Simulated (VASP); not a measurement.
# TiC (NiAs type) (P6_3/mmc) in VASP: notebook

Runs on TiC (NiAs type). Level: PBE. Tasks: single point.

All numbers are computed with VASP 6.6.1; they aren't measurements. Logs are shortened: lines on timing, memory, paths and dates and some standing lists are left out, and cuts for length are marked.

## Step 1: The cell of the first run

Symmetry: P6_3/mmc, No. 194, hexagonal system. The conventional cell has a = 2.692 Å, b = 2.692 Å, c = 4.948 Å, α = 90.00°, β = 90.00°, γ = 120.00°. Ti (site symmetry -3m) has 6 C at 1.99 Å and 8 Ti at 2.47 to 2.69 Å within 2.7 Å. Within 2.7 Å of C (site symmetry -6m2) lie 6 Ti at 1.99 Å and 6 C at 2.69 Å.

## Step 2: Single point, PBE (7.76 Å³/atom)

Contents of INCAR:

```
  ALGO = Normal
  EDIFF = 1E-6
  ENCUT = 600
  GGA = PE
  GGA_COMPAT = False
  ISIF = 2
  ISMEAR = -1
  LASPH = True
  LCHARG = False
  LREAL = False
  LWAVE = False
  NBANDS = 24
  NELM = 120
  PREC = Accurate
  SIGMA = 0.05
```

Contents of KPOINTS:

```
k-points
0
Gamma
  10 10 6
```

Contents of POSCAR:

```
TiC
1.0
    2.6916928145      0.0000000000      0.0000000000
   -1.3458464072      2.3310743565      0.0000000000
    0.0000000000      0.0000000000      4.9475348165
Ti C
2 2
Direct
    0.0000000000      0.0000000000      0.0000000000
    0.0000000000      0.0000000000      0.5000000000
    0.3333333333      0.6666666667      0.2500000000
    0.6666666667      0.3333333333      0.7500000000
```

Potentials or basis: VASP PAW PBE potentials, release 64 (Ti_sv, C).

Launch:

```sh
$ cat potpaw_PBE.64/Ti_sv/POTCAR potpaw_PBE.64/C/POTCAR > POTCAR
$ mpirun -np 1 vasp_std > vasp.out
```

OUTCAR:

```text
EDIFF = 1E-6
   ENCUT = 600
   GGA = PE
   ISIF = 2
   ISMEAR = -1
   LASPH = True
   LREAL = False
   NELM = 120
   PREC = Accurate

 ion  position               nearest neighbor table
   1  0.000  0.000  0.000-   3 1.99   4 1.99   3 1.99   4 1.99   4 1.99   3 1.99   2 2.47   2 2.47

   2  0.000  0.000  0.500-   3 1.99   4 1.99   3 1.99   4 1.99   4 1.99   3 1.99   1 2.47   1 2.47

   3  0.333  0.667  0.250-   1 1.99   2 1.99   1 1.99   2 1.99   1 1.99   2 1.99
   4  0.667  0.333  0.750-   1 1.99   2 1.99   1 1.99   2 1.99   1 1.99   2 1.99

  LATTYP: Found a hexagonal cell.
 ALAT       =     2.6916928145
 C/A-ratio  =     1.8380755745

  Lattice vectors:

 A1 = (   2.6916928145,   0.0000000000,   0.0000000000)
 A2 = (  -1.3458464072,   2.3310743565,   0.0000000000)
 A3 = (   0.0000000000,   0.0000000000,   4.9475348165)

Analysis of symmetry for initial positions (statically):
=====================================================================
 Subroutine PRICEL returns:
 Original cell was already a primitive cell.

 Routine SETGRP: Setting up the symmetry group for a
 hexagonal supercell.

 Subroutine GETGRP returns: Found 24 space group operations
 (whereof 12 operations were pure point group operations)
 out of a pool of 24 trial point group operations.

The static configuration has the point symmetry D_3d.
 The point group associated with its full space group is D_6h.

Analysis of symmetry for dynamics (positions and initial velocities):
=====================================================================
 Subroutine PRICEL returns:
 Original cell was already a primitive cell.

 Routine SETGRP: Setting up the symmetry group for a
 hexagonal supercell.

 Subroutine GETGRP returns: Found 24 space group operations
 (whereof 12 operations were pure point group operations)
 out of a pool of 24 trial point group operations.

The dynamic configuration has the point symmetry D_3d.
 The point group associated with its full space group is D_6h.

 Subroutine INISYM returns: Found 24 space group operations
 (whereof 12 operations are pure point group operations),
 and found     1 'primitive' translations

----------------------------------------------------------------------------------------

                                     Primitive cell
[... 91 lines left out ...]
   LSORBIT =      F    spin-orbit coupling
   LASPH  =      T    aspherical Exc in radial PAW
   ENCUT  =  600.0 eV  44.10 Ry    6.64 a.u.   5.38  5.38  9.88*2*pi/ulx,y,z
   NELM   =    120;   NELMIN=  2; NELMDL= -5     # of ELM steps
   EDIFF  = 0.1E-05   stopping-criterion for ELM
   LREAL  =      F    real-space projection
   EDIFFG = 0.1E-04   stopping-criterion for IOM
   NSW    =      0    number of steps for IOM
   IBRION =     -1    ionic relax: 0-MD 1-quasi-New 2-CG
   NFREE  =      0    steps in history (QN), initial steepest desc. (CG)
   ISIF   =      2    stress and relaxation
   ISYM   =      2    0-nonsym 1-usesym 2-fastsym
   POTIM  = 0.5000    time-step for ionic-motion
   TEBEG  =    0.0;   TEEND  =   0.0 temperature during run
   PSTRESS=    0.0 pullay stress
   NELECT =      32.0000    total number of electrons
   NUPDOWN=      -1.0000    fix difference up-down
   EMIN   =  10.00;   EMAX   =-10.00  energy-range for DOS
   EFERMI =   0.00;   METHOD = LEGACY
   ISMEAR =    -1;   SIGMA  =   0.05  broadening in eV -4-tet -1-fermi 0-gaus
   EFERMI_NEDOS =   21; number of points for ismear=-14 and -15
   IALGO  =     38    algorithm
   IMIX   =      4    mixing-type and parameters
     AMIX     =   0.40;   BMIX     =  1.00
     AMIX_MAG =   1.60;   BMIX_MAG =  1.00
  volume/ion in A,a.u.               =       7.76        52.37
  Fermi-wavevector in a.u.,A,eV,Ry     =   1.653743  3.125121 37.210106  2.734866
  Thomas-Fermi vector in A             =   2.742129
   LORBIT       =      0    0 simple, 1 ext, 2 COOP (PROOUT), +10 PAW based schemes
   GGA     = PE    functional components
   LHFCALC =     F    Hartree Fock is set to
   AEXX    =    0.0000 exact exchange contribution
   IVDW    =     0    specifies the selected vdW correction
   LEPSILON=     F    determine dielectric tensor
   LRPA    =     F    only Hartree local field effects (RPA)
 non-spin polarized calculation
  energy-cutoff  :      600.00
  volume of cell :       31.04
 maximum number of plane-waves:      1063
 NGX is ok and might be reduce to    24

 number of electron      32.0000001 magnetization

 Free energy of the ion-electron system (eV)
  ---------------------------------------------------
  ext. energy  EPLUGINS =         0.00000000
  ---------------------------------------------------
  free energy    TOTEN  =       -31.59036107 eV

  energy without entropy =      -31.58320731  energy(sigma->0) =      -31.58678419

 E-fermi :  12.7240     XC(G=0): -14.1031

 val. band max:       12.6825907731   @ k =   0.3000  -0.0000   0.3333
 cond. band min:      12.7460866329   @ k =   0.2000  -0.0000   0.1667
 fundamental gap:      0.0634958598
 Fermi energy:        12.7239777665

 k-point     1 :       0.0000    0.0000    0.0000
  band No.  band energies     occupation
      1     -43.0851      2.00000
      2     -42.8076      2.00000
      3     -20.2979      2.00000
      4     -18.8216      2.00000
      5     -18.8216      2.00000
      6     -18.6337      2.00000
[... 637 lines left out ...]
     23      18.9137      0.00000
     24      22.2180      0.00000

 [... further k-points ...]

------------------------ aborting loop because EDIFF is reached ----------------------------------------

  FORCE on cell =-STRESS in cart. coord.  units (eV):
  Direction    XX          YY          ZZ          XY          YZ          ZX
  --------------------------------------------------------------------------------------
  -------------------------------------------------------------------------------------
  Total       27.2239505     27.2239505     27.2077715      0.0000000      0.0000000     -0.0000000
  in kB     1405.0482805   1405.0482804   1404.2132704      0.0000000      0.0000000     -0.0000000
  external PRESSURE =    1404.7699438 kB  Pullay stress =       0.0000000 kB

 VOLUME and BASIS-vectors are now :
 -----------------------------------------------------------------------------
  energy-cutoff  :      600.00
  volume of cell :       31.04
      direct lattice vectors                 reciprocal lattice vectors
     2.691692815  0.000000000  0.000000000     0.371513419  0.214493372  0.000000000
    -1.345846407  2.331074356  0.000000000     0.000000000  0.428986745  0.000000000
     0.000000000  0.000000000  4.947534817     0.000000000  0.000000000  0.202120862

 POSITION                                       TOTAL-FORCE (eV/Angst)
 -----------------------------------------------------------------------------------
      0.00000      0.00000      0.00000        -0.000000      0.000000      0.000000
      0.00000      0.00000      2.47377        -0.000000      0.000000      0.000000
     -0.00000      1.55405      1.23688        -0.000000      0.000000      0.000000
      1.34585      0.77702      3.71065         0.000000     -0.000000     -0.000000
 -----------------------------------------------------------------------------------
    total drift:                               -0.000000      0.000000      0.000000

  FREE ENERGIE OF THE ION-ELECTRON SYSTEM (eV)
  ---------------------------------------------------
  free  energy   TOTEN  =       -31.5903610697 eV

  energy  without entropy=      -31.5832073085  energy(sigma->0) =      -31.58678419
```

OSZICAR:

```text
N       E                     dE             d eps       ncg     rms          rms(c)
DAV:   1     0.376951997655E+03    0.37695E+03   -0.17127E+04  2688   0.189E+03
DAV:   2     0.827661698538E+00   -0.37612E+03   -0.35597E+03  2840   0.510E+02
DAV:   3    -0.391772921245E+02   -0.40005E+02   -0.38395E+02  4200   0.147E+02
DAV:   4    -0.414812177403E+02   -0.23039E+01   -0.22963E+01  3408   0.308E+01
DAV:   5    -0.415360386104E+02   -0.54821E-01   -0.54818E-01  3792   0.482E+00    0.365E+01
DAV:   6    -0.317504550403E+02    0.97856E+01   -0.48204E+01  3296   0.745E+01    0.101E+01
DAV:   7    -0.314575625662E+02    0.29289E+00   -0.89542E+00  3160   0.287E+01    0.117E+01
DAV:   8    -0.315653081498E+02   -0.10775E+00   -0.40826E-01  3512   0.555E+00    0.210E+00
DAV:   9    -0.315891195636E+02   -0.23811E-01   -0.11010E-01  3816   0.199E+00    0.803E-01
DAV:  10    -0.315904414598E+02   -0.13219E-02   -0.88538E-03  3256   0.958E-01    0.258E-01
DAV:  11    -0.315903768820E+02    0.64578E-04   -0.60824E-04  3584   0.222E-01    0.726E-02
DAV:  12    -0.315903598565E+02    0.17025E-04   -0.53335E-05  3728   0.573E-02    0.987E-03
DAV:  13    -0.315903609002E+02   -0.10437E-05   -0.23860E-06  2656   0.128E-02    0.246E-03
DAV:  14    -0.315903610697E+02   -0.16948E-06   -0.26294E-07  1600   0.609E-03
   1 F= -.31590361E+02 E0= -.31586784E+02  d E =-.715376E-02
```

Run time: 34 s. Hardware: 1 thread of Intel Xeon (Emerald Rapids), shared host; peak memory 0.19 GiB.

Results:

| Item | Value |
| --- | --- |
| Free energy | -31.5904 eV |
| Pressure | 140.5 GPa |
| Band gap on the k mesh | zero (bands 16 and 17 overlap by 1.66 eV) |

Stress tensor (GPa, compression positive):
```
140.50   0.00   0.00
  0.00 140.50   0.00
  0.00   0.00 140.42
```

Caveat: the cell stands under pressure.

## Step 3: Single point, PBE (9.49 Å³/atom)

This run uses another cell than the first one, of 9.49 Å³/atom.

Contents of INCAR:

```
SYSTEM = TiC
PREC = Accurate
ENCUT = 600
EDIFF = 1E-6
ISMEAR = -1
SIGMA = 0.05
LREAL = .FALSE.
LASPH = .TRUE.
NELM = 120
ALGO = Normal
ISIF = 2
LWAVE = .FALSE.
LCHARG = .FALSE.
GGA = PE
NBANDS = 24
GGA_COMPAT = .FALSE.
```

Contents of KPOINTS:

```
Automatic mesh
0
G
  10 10 6
  0 0 0
```

Contents of POSCAR:

```
TiC
1.0
    2.9012068240      0.0000000000      0.0000000000
   -1.4506034120      2.5125188112      0.0000000000
    0.0000000000      0.0000000000      5.2051427506
Ti C
2 2
Direct
    0.0000000000      0.0000000000      0.0000000000
    0.0000000000      0.0000000000      0.5000000000
    0.3333333333      0.6666666667      0.2500000000
    0.6666666667      0.3333333333      0.7500000000
```

Potentials or basis: VASP PAW PBE potentials, release 64 (Ti_sv, C).

Launch:

```sh
$ cat potpaw_PBE.64/Ti_sv/POTCAR potpaw_PBE.64/C/POTCAR > POTCAR
$ mpirun -np 1 vasp_std > vasp.out
```

It took 96 s on 1 thread of Intel Xeon 8481C, shared host; peak memory 0.19 GiB.

It converged, with:

- Free energy: -35.1233 eV
- Pressure: 37.3 GPa
- Band gap on the k mesh: zero (bands 16 and 17 overlap by 1.39 eV)

Levels at points of the mesh, in eV from the Fermi level:
```
           k point  band 13  band 14  band 15  band 16  band 17  band 18  band 19  band 20
(0.00, 0.00, 0.00)    -2.34    -1.26     1.34     1.34     1.41     1.41     1.42     2.38
(0.50, 0.00, 0.00)    -2.67    -2.38    -1.20    -1.11     0.75     1.42     3.40     3.70
(0.00, 0.00, 0.50)    -1.18    -1.18    -1.18    -1.18     2.22     2.22     2.22     2.22
(0.50, 0.00, 0.50)    -2.12    -2.12    -1.44    -1.44     0.75     0.75     3.89     3.89
```

Caveat: the cell stands under pressure.

## Step 4: Single point, PBE (6.90 Å³/atom)

This run uses another cell than the first one, of 6.90 Å³/atom.

Contents of INCAR:

```
PREC = Accurate ; ENCUT = 600
EDIFF = 1E-6 ; ISMEAR = -1
SIGMA = 0.05 ; LREAL = F
LASPH = T ; NELM = 120
ALGO = Normal ; ISIF = 2
LWAVE = F ; LCHARG = F
GGA = PE ; NBANDS = 24
GGA_COMPAT = F
```

Contents of KPOINTS:

```
regular mesh
0
Gamma
  10 10 6
```

Contents of POSCAR:

```
TiC
1.0
    2.5770952771      0.0000000000      0.0000000000
   -1.2885476386      2.2318299780      0.0000000000
    0.0000000000      0.0000000000      4.7976258613
Ti C
2 2
Direct
    0.0000000000      0.0000000000      0.0000000000
    0.0000000000      0.0000000000      0.5000000000
    0.3333333333      0.6666666667      0.2500000000
    0.6666666667      0.3333333333      0.7500000000
```

Launch:

```sh
$ cat potpaw_PBE.64/Ti_sv/POTCAR potpaw_PBE.64/C/POTCAR > POTCAR
$ mpirun -np 1 vasp_std > vasp.out
```

Run time: 47 s. Hardware: 1 thread of Intel Xeon (Emerald Rapids), shared host; peak memory 0.18 GiB.

The run converged. Its results:

```yaml
Free_energy: -27.6029 eV
Pressure: 236.4 GPa
Band_gap_on_the_k_mesh: zero (bands 16 and 17 overlap by 1.78 eV)
```

Levels at points of the mesh, in eV from the Fermi level:
| k point | band 13 | band 14 | band 15 | band 16 | band 17 | band 18 | band 19 | band 20 |
| --- | --- | --- | --- | --- | --- | --- | --- | --- |
| (0.00, 0.00, 0.00) | -3.14 | -2.34 | 1.51 | 1.51 | 1.68 | 1.81 | 1.81 | 3.09 |
| (0.50, 0.00, 0.00) | -3.74 | -2.46 | -2.03 | -0.32 | 1.04 | 1.49 | 4.57 | 5.53 |
| (0.00, 0.00, 0.50) | -1.65 | -1.65 | -1.65 | -1.65 | 2.96 | 2.96 | 2.96 | 2.96 |
| (0.50, 0.00, 0.50) | -2.42 | -2.42 | -1.92 | -1.92 | 0.84 | 0.84 | 5.77 | 5.77 |

Caveat: the cell stands under pressure.

## Step 5: Summary

| cell | gap on the mesh (eV) | pressure (GPa) |
| --- | --- | --- |
| a = 2.692, b = 2.692, c = 4.948 Å, angles 90.0, 90.0, 120.0°, 4 atoms | none | 140.5 |
| a = 2.901, b = 2.901, c = 5.205 Å, angles 90.0, 90.0, 120.0°, 4 atoms | none | 37.3 |
| a = 2.577, b = 2.577, c = 4.798 Å, angles 90.0, 90.0, 120.0°, 4 atoms | none | 236.4 |

Alike in all rows: task single point; level PBE; potentials or basis VASP PAW PBE potentials, release 64 (Ti_sv, C); no spin polarisation; k mesh 10 × 10 × 6; cutoff (eV) 600; smearing fermi-dirac 0.05 eV.

Caveats: the cell stands under pressure.

Absolute energies hang on the potentials; compare differences alone.

The gap in the log of VASP goes by the Fermi energy; the results here count the filled bands.